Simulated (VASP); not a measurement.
# Ba (Im-3m) in VASP: a series of runs, part 2 of 2

VASP 6.6.1.

## 3. Single point, BLYP, non-collinear spin, zero start, spin-orbit coupling

This run uses another cell than the first one, of 66.44 Å³/atom.

Contents of INCAR:

```
SYSTEM = Ba
PREC     = Accurate       ! precision mode
ENCUT    = 520            ! plane-wave cutoff, eV
EDIFF    = 1E-6           ! SCF threshold, eV
ISMEAR   = -1             ! smearing method
SIGMA    = 0.1            ! smearing width, eV
LREAL    = .False.        ! projectors in reciprocal space
LASPH    = .True.         ! aspherical terms in the spheres
NELM     = 150            ! most SCF steps
ALGO     = Normal         ! electronic algorithm
ISIF     = 2              ! what is computed and relaxed
LWAVE    = .False.        ! write WAVECAR
LCHARG   = .False.        ! write CHGCAR
LNONCOLLINEAR= .True.         ! non-collinear magnetism
MAGMOM   = 0 0 0          ! initial moments
LORBIT   = 11             ! projections on sites
LSORBIT  = .True.         ! spin-orbit coupling
GGA_COMPAT= .False.      
LORBMOM  = .True.       
GGA      = B5             ! functional
ALDAX    = 1.0          
AGGAX    = 1.0          
AGGAC    = 1.0          
ALDAC    = 0.0          
NBANDS   = 21             ! bands
```

Contents of KPOINTS:

```
Automatic mesh
0
Gamma
  9 9 9
  0 0 0
```

Contents of POSCAR:

```
Ba
1.0
   -2.5514374119      2.5514374119      2.5514374119
    2.5514374119     -2.5514374119      2.5514374119
    2.5514374119      2.5514374119     -2.5514374119
Ba
1
Direct
    0.0000000000      0.0000000000      0.0000000000
```

Potentials or basis: VASP PAW PBE potentials, release 64 (Ba_sv).

Command:

```console
$ cat potpaw_PBE.64/Ba_sv/POTCAR > POTCAR
$ mpirun -np 1 vasp_ncl > vasp.out
```

OUTCAR:

```text
SYSTEM = Ba
   PREC = Accurate
   ENCUT = 520
   EDIFF = 1E-6
   ISMEAR = -1
   LREAL = .False.
   LASPH = .True.
   NELM = 150
   ISIF = 2
   LNONCOLLINEAR = .True.
   LORBIT = 11
   LSORBIT = .True.
   GGA = B5

 ion  position               nearest neighbor table
   1  0.000  0.000  0.000-

  LATTYP: Found a body centered cubic cell.
 ALAT       =     5.1028748238

  Lattice vectors:

 A1 = (  -2.5514374119,   2.5514374119,   2.5514374119)
 A2 = (   2.5514374119,  -2.5514374119,   2.5514374119)
 A3 = (   2.5514374119,   2.5514374119,  -2.5514374119)

Analysis of symmetry for initial positions (statically):
=====================================================================
 Subroutine PRICEL returns:
 Original cell was already a primitive cell.

 Routine SETGRP: Setting up the symmetry group for a
 body centered cubic supercell.

 Subroutine GETGRP returns: Found 48 space group operations
 (whereof 48 operations were pure point group operations)
 out of a pool of 48 trial point group operations.

The static configuration has the point symmetry O_h .

Analysis of symmetry for dynamics (positions and initial velocities):
=====================================================================
 Subroutine PRICEL returns:
 Original cell was already a primitive cell.

 Routine SETGRP: Setting up the symmetry group for a
 body centered cubic supercell.

 Subroutine GETGRP returns: Found 48 space group operations
 (whereof 48 operations were pure point group operations)
 out of a pool of 48 trial point group operations.

The dynamic configuration has the point symmetry O_h .

Analysis of structural, dynamic, and magnetic symmetry:
=====================================================================
 Subroutine PRICEL returns:
 Original cell was already a primitive cell.

 Routine SETGRP: Setting up the symmetry group for a
 body centered cubic supercell.

 Subroutine GETGRP returns: Found 48 space group operations
 (whereof 48 operations were pure point group operations)
 out of a pool of 48 trial point group operations.

The overall configuration has the point symmetry O_h .

 Subroutine INISYM returns: Found 48 space group operations
 (whereof 48 operations are pure point group operations),
 and found     1 'primitive' translations

----------------------------------------------------------------------------------------

                                     Primitive cell

  volume of cell :      66.4377

  direct lattice vectors                    reciprocal lattice vectors
    -2.551437412  2.551437412  2.551437412     0.000000000  0.195967966  0.195967966
     2.551437412 -2.551437412  2.551437412     0.195967966  0.000000000  0.195967966
     2.551437412  2.551437412 -2.551437412     0.195967966  0.195967966  0.000000000

  length of vectors
     4.419219230  4.419219230  4.419219230     0.277140555  0.277140555  0.277140555

  position of ions in fractional coordinates (direct lattice)
     0.000000000  0.000000000  0.000000000

  ion indices of the primitive-cell ions
   primitive index   ion index
                 1           1

----------------------------------------------------------------------------------------

[... 97 lines left out ...]
   IVDW    =     0    specifies the selected vdW correction
   LEPSILON=     F    determine dielectric tensor
   LRPA    =     F    only Hartree local field effects (RPA)
  energy-cutoff  :      520.00
  volume of cell :       66.44
 maximum number of plane-waves:      3730
 NGX is ok and might be reduce to    36

 number of electron      10.0000000 magnetization       0.0000000      0.0000000      0.0000000

 number of electron       9.9999999 magnetization       0.0000000      0.0000000      0.0000000

 number of electron       9.9999999 magnetization      -0.0000000     -0.0000000     -0.0000000

 Free energy of the ion-electron system (eV)
  ---------------------------------------------------
  ext. energy  EPLUGINS =         0.00000000
  ---------------------------------------------------
  free energy    TOTEN  =        -1.46353761 eV

  energy without entropy =       -1.41628976  energy(sigma->0) =       -1.43991368

 E-fermi :   1.9639     XC(G=0):  -6.7684

 val. band max:        1.8502023117   @ k =  -0.4444  -0.4444   0.2222
 cond. band min:       1.9821129162   @ k =   0.3333   0.2222   0.1111
 fundamental gap:      0.1319106044
 Fermi energy:         1.9638889615

 k-point     1 :       0.0000    0.0000    0.0000
  band No.  band energies     occupation
      1     -27.0875      1.00000
      2     -27.0875      1.00000
      3     -13.4777      1.00000
      4     -13.4777      1.00000
      5     -11.4915      1.00000
      6     -11.4915      1.00000
[... 565 lines left out ...]
     20       6.9088      0.00000
     21       7.2872      0.00000

 [... further k-points ...]

------------------------ aborting loop because EDIFF is reached ----------------------------------------

  FORCE on cell =-STRESS in cart. coord.  units (eV):
  Direction    XX          YY          ZZ          XY          YZ          ZX
  --------------------------------------------------------------------------------------
  -------------------------------------------------------------------------------------
  Total        0.0177727      0.0177727      0.0177727      0.0000000      0.0000000     -0.0000000
  in kB        0.4285977      0.4285977      0.4285977      0.0000000      0.0000000     -0.0000000
  external PRESSURE =       0.4285977 kB  Pullay stress =       0.0000000 kB

 VOLUME and BASIS-vectors are now :
 -----------------------------------------------------------------------------
  energy-cutoff  :      520.00
  volume of cell :       66.44
      direct lattice vectors                 reciprocal lattice vectors
    -2.551437412  2.551437412  2.551437412     0.000000000  0.195967966  0.195967966
     2.551437412 -2.551437412  2.551437412     0.195967966  0.000000000  0.195967966
     2.551437412  2.551437412 -2.551437412     0.195967966  0.195967966  0.000000000

 POSITION                                       TOTAL-FORCE (eV/Angst)
 -----------------------------------------------------------------------------------
      0.00000      0.00000      0.00000         0.000000     -0.000000     -0.000000
 -----------------------------------------------------------------------------------
    total drift:                               -0.000000      0.000000      0.000000

  FREE ENERGIE OF THE ION-ELECTRON SYSTEM (eV)
  ---------------------------------------------------
  free  energy   TOTEN  =        -1.4635376096 eV

  energy  without entropy=       -1.4162897577  energy(sigma->0) =       -1.43991368

 orbital moment (x)

 # of ion     p       d       tot
 ----------------------------------------
  1         0.000   0.000   0.000
 ----------------------------------------
            0.000   0.000   0.000

 orbital moment (y)

 # of ion     p       d       tot
 ----------------------------------------
  1         0.000  -0.000  -0.000
 ----------------------------------------
            0.000  -0.000  -0.000

 orbital moment (z)

 # of ion     p       d       tot
 ----------------------------------------
  1         0.000   0.000   0.000
 ----------------------------------------
            0.000   0.000   0.000

 Spin-Orbit-Coupling matrix elements

 Ion:    1  E_soc:     -0.3972108
 l=   1
     0.0000000    -0.0660185    -0.0660185
    -0.0660185     0.0000000    -0.0660185
    -0.0660185    -0.0660185     0.0000000
 l=   2
     0.0000000     0.0000133     0.0000000     0.0000133    -0.0001966
     0.0000133     0.0000000    -0.0001475     0.0000133    -0.0000492
     0.0000000    -0.0001475     0.0000000    -0.0001475     0.0000000
     0.0000133     0.0000133    -0.0001475     0.0000000    -0.0000492
    -0.0001966    -0.0000492     0.0000000    -0.0000492     0.0000000
 l=   3
     0.0000000     0.0000000     0.0000000     0.0000000     0.0000000     0.0000000     0.0000000
     0.0000000     0.0000000     0.0000000     0.0000000     0.0000000     0.0000000     0.0000000
     0.0000000     0.0000000     0.0000000     0.0000000     0.0000000     0.0000000     0.0000000
     0.0000000     0.0000000     0.0000000     0.0000000     0.0000000     0.0000000     0.0000000
     0.0000000     0.0000000     0.0000000     0.0000000     0.0000000     0.0000000     0.0000000
     0.0000000     0.0000000     0.0000000     0.0000000     0.0000000     0.0000000     0.0000000
     0.0000000     0.0000000     0.0000000     0.0000000     0.0000000     0.0000000     0.0000000

 total charge

# of ion       s       p       d       tot
------------------------------------------
    1        2.074   5.533   0.282   7.889

 magnetization (x)

# of ion       s       p       d       tot
------------------------------------------
    1        0.000  -0.000   0.000   0.000

 magnetization (y)

# of ion       s       p       d       tot
------------------------------------------
    1        0.000  -0.000   0.000   0.000

 magnetization (z)

# of ion       s       p       d       tot
------------------------------------------
    1        0.000  -0.000   0.000  -0.000
```

Run time: 2.1 min. Hardware: 1 thread of Oxide Virtual Turin-like, shared host; peak memory 0.37 GiB.

What came out:

* Free energy: -1.4635 eV
* Pressure: 0.0 GPa
* Net moment: 0.00 μB per cell
* Valence electrons inside the program's atomic spheres: Ba 7.89

Moments on the atoms (μB; x, y, z):
```
Ba  0.00 0.00 0.00
```

Caveat: the PAW data sets were made with another functional, which shifts forces and pressure a little.
